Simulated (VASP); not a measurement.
# SiO2 (P1) in VASP: single point with PBEsol

Aim: the single point of SiO2 with PBEsol.

Everything below comes from runs of VASP 6.6.1. Logs are shortened: lines on timing, memory, paths and dates and some standing lists are left out, and cuts for length are marked.

### 1 The cell of the first run

The typed cell holds 6 atoms: a = 5.074 Å, b = 4.994 Å, c = 5.042 Å, α = 122.96°, β = 123.41°, γ = 83.94°.

### 2 Single point, PBEsol

Contents of INCAR:

```
  ALGO = Normal
  EDIFF = 1E-6
  ENCUT = 520
  GGA = PS
  ISIF = 2
  ISMEAR = 0
  LASPH = T
  LCHARG = T
  LELF = T
  LREAL = F
  LVHAR = T
  LWAVE = F
  NBANDS = 25
  NELM = 80
  PREC = Accurate
  SIGMA = 0.02
```

Contents of KPOINTS:

```
k-points
0
Gamma
  6 6 8
```

Contents of POSCAR:

```
SiO2
1.0
   -2.3885848797      2.4146137571      3.7697606263
    2.3704856368     -2.3478870885      3.7159729780
    2.4211115729      2.3804137817     -3.7274496093
Si O
2 4
Direct
   -0.0307515946     -0.0022305666     -0.0007496808
    0.7266070421      0.2897720004      0.5390523173
    0.9500067252      0.6383290985      0.8484468233
    0.3664321211      0.2330867362      0.3625046623
    0.7375185214      0.1218099156      0.1393711296
    0.8822663358      0.0196771364      0.6449320950
```

Potentials or basis: VASP PAW PBE potentials, release 64 (Si, O).

Run with:

```console
cat potpaw_PBE.64/Si/POTCAR potpaw_PBE.64/O/POTCAR > POTCAR
mpirun -np 1 vasp_std > vasp.out
```

OUTCAR:

```text
EDIFF = 1E-6
   ENCUT = 520
   GGA = PS
   ISIF = 2
   ISMEAR = 0
   LASPH = T
   LREAL = F
   NELM = 80
   PREC = Accurate

 ion  position               nearest neighbor table
   1  0.969  0.998  0.999-   3 1.51   5 1.60   6 1.65   4 1.70   2 2.87   2 3.03   2 3.11
   2  0.727  0.290  0.539-   4 1.50   3 1.50   6 1.68   5 1.74   1 2.87   1 3.03   1 3.11
   3  0.950  0.638  0.848-   2 1.50   1 1.51
   4  0.366  0.233  0.363-   2 1.50   1 1.70
   5  0.738  0.122  0.139-   1 1.60   2 1.74
   6  0.882  0.020  0.645-   1 1.65   2 1.68

  LATTYP: Found a triclinic cell.
 ALAT       =     5.0741297286
 B/A-ratio  =     1.3269236942
 C/A-ratio  =     0.9936731632
 COS(alpha) =     0.0113706310
 COS(beta)  =     0.5506136748
 COS(gamma) =     0.6752660959

  Lattice vectors:

 A1 = (  -2.3885848797,   2.4146137571,   3.7697606263)
 A2 = (  -4.7590705165,   4.7625008456,   0.0537876483)
 A3 = (  -2.4211115729,  -2.3804137817,   3.7274496093)

Analysis of symmetry for initial positions (statically):
=====================================================================
 Subroutine PRICEL returns:
 Original cell was already a primitive cell.

 Routine SETGRP: Setting up the symmetry group for a
 triclinic supercell.

 Subroutine GETGRP returns: Found  1 space group operations
 (whereof  1 operations were pure point group operations)
 out of a pool of  2 trial point group operations.

The static configuration has the point symmetry C_1 .

Analysis of symmetry for dynamics (positions and initial velocities):
=====================================================================
 Subroutine PRICEL returns:
 Original cell was already a primitive cell.

 Routine SETGRP: Setting up the symmetry group for a
 triclinic supercell.

 Subroutine GETGRP returns: Found  1 space group operations
 (whereof  1 operations were pure point group operations)
 out of a pool of  2 trial point group operations.

The dynamic configuration has the point symmetry C_1 .

 Subroutine INISYM returns: Found  1 space group operations
 (whereof  1 operations are pure point group operations),
 and found     1 'primitive' translations

----------------------------------------------------------------------------------------

                                     Primitive cell

  volume of cell :      85.9843

  direct lattice vectors                    reciprocal lattice vectors
    -2.388584880  2.414613757  3.769760626    -0.001092322  0.207394354  0.131736119
     2.370485637 -2.347887088  3.715972978     0.209037566 -0.002601421  0.134116048
     2.421111573  2.380413782 -3.727449609     0.207289229  0.207155117 -0.001345358

  length of vectors
     5.074129729  4.994019534  5.042026538     0.245699036  0.248375896  0.293059511

  position of ions in fractional coordinates (direct lattice)
     0.969248405  0.997769433  0.999250319
     0.726607042  0.289772000  0.539052317
     0.950006725  0.638329099  0.848446823
     0.366432121  0.233086736  0.362504662
     0.737518521  0.121809916  0.139371130
     0.882266336  0.019677136  0.644932095

  ion indices of the primitive-cell ions
   primitive index   ion index
                 1           1
                 2           2
                 3           3
                 4           4
                 5           5
                 6           6

----------------------------------------------------------------------------------------

 KPOINTS: k-points

Automatic generation of k-mesh.
 Grid dimensions read from file:
 generate k-points for:    6    6    8

 Generating k-lattice:

  Cartesian coordinates                     Fractional coordinates (reciprocal lattice)
    -0.000182054  0.034565726  0.021956020     0.166666667 -0.000000000  0.000000000
     0.034839594 -0.000433570  0.022352675     0.000000000  0.166666667  0.000000000
     0.025911154  0.025894390 -0.000168170     0.000000000  0.000000000  0.125000000

  Length of vectors
     0.040949839  0.041395983  0.036632439

  Shift w.r.t. Gamma in fractional coordinates (k-lattice)
     0.000000000  0.000000000  0.000000000

 Subroutine IBZKPT returns following result:
 ===========================================

 Found    148 irreducible k-points:

 Following reciprocal coordinates:
            Coordinates               Weight
  0.000000  0.000000  0.000000      1.000000
  0.166667 -0.000000  0.000000      2.000000
  0.333333  0.000000  0.000000      2.000000
  0.500000  0.000000  0.000000      1.000000
  0.000000  0.166667  0.000000      2.000000
  0.166667  0.166667  0.000000      2.000000
[... 16 lines left out ...]
  0.333333  0.000000  0.125000      2.000000
  0.500000  0.000000  0.125000      2.000000
 [... further k-points ...]
   k-points           NKPTS =    148   k-points in BZ     NKDIM =    148   number of bands    NBANDS=     25
   number of dos      NEDOS =    301   number of ions     NIONS =      6
   total plane-waves  NPLWV =  64000
   dimension x,y,z NGX =    40 NGY =   40 NGZ =   40
   dimension x,y,z NGXF=    80 NGYF=   80 NGZF=   80
   ions per type =               2   4
   NGX,Y,Z   is equivalent  to a cutoff of  13.11, 13.32, 13.19 a.u.
   NGXF,Y,Z  is equivalent  to a cutoff of  26.21, 26.63, 26.38 a.u.
 SYSTEM =  unknown system
   PREC   = accura    normal or accurate (medium, high low for compatibility)
   ISTART =      0    job   : 0-new  1-cont  2-samecut
   ICHARG =      2    charge: 1-file 2-atom 10-const
   ISPIN  =      1    spin polarized calculation?
   LNONCOLLINEAR =      F non collinear calculations
   LSORBIT =      F    spin-orbit coupling
   LASPH  =      T    aspherical Exc in radial PAW
   ENCUT  =  520.0 eV  38.22 Ry    6.18 a.u.   9.43  9.29  9.37*2*pi/ulx,y,z
   NELM   =     80;   NELMIN=  2; NELMDL= -5     # of ELM steps
   EDIFF  = 0.1E-05   stopping-criterion for ELM
   LREAL  =      F    real-space projection
   EDIFFG = 0.1E-04   stopping-criterion for IOM
   NSW    =      0    number of steps for IOM
   IBRION =     -1    ionic relax: 0-MD 1-quasi-New 2-CG
   NFREE  =      0    steps in history (QN), initial steepest desc. (CG)
   ISIF   =      2    stress and relaxation
   ISYM   =      2    0-nonsym 1-usesym 2-fastsym
   POTIM  = 0.5000    time-step for ionic-motion
   TEBEG  =    0.0;   TEEND  =   0.0 temperature during run
   PSTRESS=    0.0 pullay stress
   NELECT =      32.0000    total number of electrons
   NUPDOWN=      -1.0000    fix difference up-down
   EMIN   =  10.00;   EMAX   =-10.00  energy-range for DOS
   EFERMI =   0.00;   METHOD = LEGACY
   ISMEAR =     0;   SIGMA  =   0.02  broadening in eV -4-tet -1-fermi 0-gaus
   EFERMI_NEDOS =   21; number of points for ismear=-14 and -15
   IALGO  =     38    algorithm
   IMIX   =      4    mixing-type and parameters
     AMIX     =   0.40;   BMIX     =  1.00
     AMIX_MAG =   1.60;   BMIX_MAG =  1.00
  volume/ion in A,a.u.               =      14.33        96.71
  Fermi-wavevector in a.u.,A,eV,Ry     =   1.177566  2.225277 18.866669  1.386661
  Thomas-Fermi vector in A             =   2.313910
   LORBIT       =      0    0 simple, 1 ext, 2 COOP (PROOUT), +10 PAW based schemes
   GGA     = PS    functional components
   LHFCALC =     F    Hartree Fock is set to
   AEXX    =    0.0000 exact exchange contribution
   IVDW    =     0    specifies the selected vdW correction
   LEPSILON=     F    determine dielectric tensor
   LRPA    =     F    only Hartree local field effects (RPA)
 non-spin polarized calculation
 Gauss-broadening in eV      SIGMA  =   0.02
  energy-cutoff  :      520.00
  volume of cell :       85.98
 maximum number of plane-waves:      2334
 NGX is ok and might be reduce to    40
   NGX = 19   NGY = 19   NGZ = 19

 number of electron      32.0000001 magnetization

 Free energy of the ion-electron system (eV)
  ---------------------------------------------------
  ext. energy  EPLUGINS =         0.00000000
  ---------------------------------------------------
  free energy    TOTEN  =       -48.07321554 eV

  energy without entropy =      -48.07321554  energy(sigma->0) =      -48.07321554

 E-fermi :   0.1345     XC(G=0):  -8.5448

 val. band max:       -0.0355823598   @ k =   0.0000   0.0000   0.0000
 cond. band min:       5.5633017988   @ k =   0.0000   0.0000   0.0000
 fundamental gap:      5.5988841586
 Fermi energy:         0.1344731042

 k-point     1 :       0.0000    0.0000    0.0000
  band No.  band energies     occupation
      1     -19.9206      2.00000
      2     -17.9496      2.00000
      3     -16.9581      2.00000
      4     -16.5074      2.00000
      5      -9.5414      2.00000
      6      -6.0859      2.00000
[... 17 lines left out ...]
     24      13.0465      0.00000
     25      13.6173      0.00000

 k-point     2 :       0.1667   -0.0000    0.0000
  band No.  band energies     occupation
      1     -19.8650      2.00000
      2     -17.9741      2.00000
      3     -17.0490      2.00000
      4     -16.5154      2.00000
      5      -9.3405      2.00000
      6      -6.1265      2.00000
[... 17 lines left out ...]
     24      13.0369      0.00000
     25      13.4681      0.00000

 k-point     3 :       0.3333    0.0000    0.0000
  band No.  band energies     occupation
      1     -19.7399      2.00000
      2     -18.0412      2.00000
      3     -17.2216      2.00000
      4     -16.5309      2.00000
      5      -8.8891      2.00000
      6      -6.2738      2.00000
[... 17 lines left out ...]
     24      12.9863      0.00000
     25      13.6266      0.00000

 k-point     4 :       0.5000    0.0000    0.0000
  band No.  band energies     occupation
      1     -19.6682      2.00000
      2     -18.0884      2.00000
      3     -17.3014      2.00000
      4     -16.5385      2.00000
      5      -8.6219      2.00000
      6      -6.3952      2.00000
[... 17 lines left out ...]
     24      13.1483      0.00000
     25      13.6797      0.00000

 k-point     5 :       0.0000    0.1667    0.0000
  band No.  band energies     occupation
      1     -19.8311      2.00000
      2     -18.0833      2.00000
      3     -16.9793      2.00000
      4     -16.5168      2.00000
      5      -9.2765      2.00000
      6      -6.2416      2.00000
[... 17 lines left out ...]
     24      12.8158      0.00000
     25      13.3510      0.00000

 k-point     6 :       0.1667    0.1667    0.0000
  band No.  band energies     occupation
      1     -19.7251      2.00000
      2     -18.2053      2.00000
      3     -17.0434      2.00000
      4     -16.5241      2.00000
      5      -8.9120      2.00000
      6      -6.4862      2.00000
[... 17 lines left out ...]
     24      12.8998      0.00000
     25      13.7197      0.00000
[... 393 lines left out ...]
 k-point    21 :      -0.0000    0.0000    0.1250
  band No.  band energies     occupation
      1     -19.8737      2.00000
      2     -17.9840      2.00000
      3     -16.9738      2.00000
      4     -16.5615      2.00000
      5      -9.3884      2.00000
      6      -6.1653      2.00000
[... 17 lines left out ...]
     24      12.6526      0.00000
     25      13.5119      0.00000

 k-point    22 :       0.1667    0.0000    0.1250
  band No.  band energies     occupation
      1     -19.7655      2.00000
      2     -18.0637      2.00000
      3     -17.1137      2.00000
      4     -16.5576      2.00000
      5      -9.0105      2.00000
      6      -6.3417      2.00000
[... 17 lines left out ...]
     24      12.4618      0.00000
     25      13.3647      0.00000

 k-point    23 :       0.3333    0.0000    0.1250
  band No.  band energies     occupation
      1     -19.6587      2.00000
      2     -18.1177      2.00000
      3     -17.2570      2.00000
      4     -16.5684      2.00000
      5      -8.5970      2.00000
      6      -6.4977      2.00000
[... 17 lines left out ...]
     24      12.7338      0.00000
     25      13.8317      0.00000

 k-point    24 :       0.5000    0.0000    0.1250
  band No.  band energies     occupation
      1     -19.6792      2.00000
      2     -18.0583      2.00000
      3     -17.2857      2.00000
      4     -16.5766      2.00000
      5      -8.6497      2.00000
      6      -6.3820      2.00000
[... 17 lines left out ...]
     24      13.2290      0.00000
     25      13.6683      0.00000

 [... further k-points ...]

------------------------ aborting loop because EDIFF is reached ----------------------------------------

  FORCE on cell =-STRESS in cart. coord.  units (eV):
  Direction    XX          YY          ZZ          XY          YZ          ZX
  --------------------------------------------------------------------------------------
  -------------------------------------------------------------------------------------
  Total        6.5955060      3.5667563      5.3199006     -2.3992388      2.8874367      6.8036754
  in kB      122.8965592     66.4607205     99.1277201    -44.7059245     53.8027016    126.7754587
  external PRESSURE =      96.1616666 kB  Pullay stress =       0.0000000 kB

 VOLUME and BASIS-vectors are now :
 -----------------------------------------------------------------------------
  energy-cutoff  :      520.00
  volume of cell :       85.98
      direct lattice vectors                 reciprocal lattice vectors
    -2.388584880  2.414613757  3.769760626    -0.001092322  0.207394354  0.131736119
     2.370485637 -2.347887088  3.715972978     0.209037566 -0.002601421  0.134116048
     2.421111573  2.380413782 -3.727449609     0.207289229  0.207155117 -0.001345358

 POSITION                                       TOTAL-FORCE (eV/Angst)
 -----------------------------------------------------------------------------------
      2.46936      2.37634      3.63686         4.048774     -0.756267      4.454511
      0.25644      2.35729      1.80663        -8.062355      2.042817     -0.155844
      1.29816      2.81483      2.79077        -0.397923      3.003321     -0.023296
      0.55494      1.20044      0.89629         1.256631     -4.190161     -3.785702
     -1.13544      1.82659      2.71341         1.602363      0.292400     -0.249944
     -0.49927      3.61934      0.99510         1.552510     -0.392111     -0.239725
 -----------------------------------------------------------------------------------
    total drift:                                0.000572      0.000323     -0.000044

  FREE ENERGIE OF THE ION-ELECTRON SYSTEM (eV)
  ---------------------------------------------------
  free  energy   TOTEN  =       -48.0732155449 eV

  energy  without entropy=      -48.0732155449  energy(sigma->0) =      -48.07321554
```

Run time: 9.2 min. Hardware: 1 thread of Intel Xeon 8259CL, shared host; peak memory 0.4 GiB.

Results:

| Quantity | Value |
| --- | --- |
| Free energy | -48.0732 eV |
| Pressure | 9.6 GPa |
| Largest force | 8.319 eV/Å |
| Band gap on the k mesh | 5.60 eV |

Forces on the atoms (eV/Å):
```
Si   4.049 -0.756  4.455
Si  -8.062  2.043 -0.156
O   -0.398  3.003 -0.023
O    1.257 -4.190 -3.786
O    1.602  0.292 -0.250
O    1.553 -0.392 -0.240
```

Stress tensor (GPa, compression positive):
```
12.29 -4.47 12.68
-4.47  6.65  5.38
12.68  5.38  9.91
```

Caveat: the cell stands under pressure; the PAW data sets were made with another functional, which shifts forces and pressure a little. As with any semilocal functional, this PBEsol gap is likely too small.
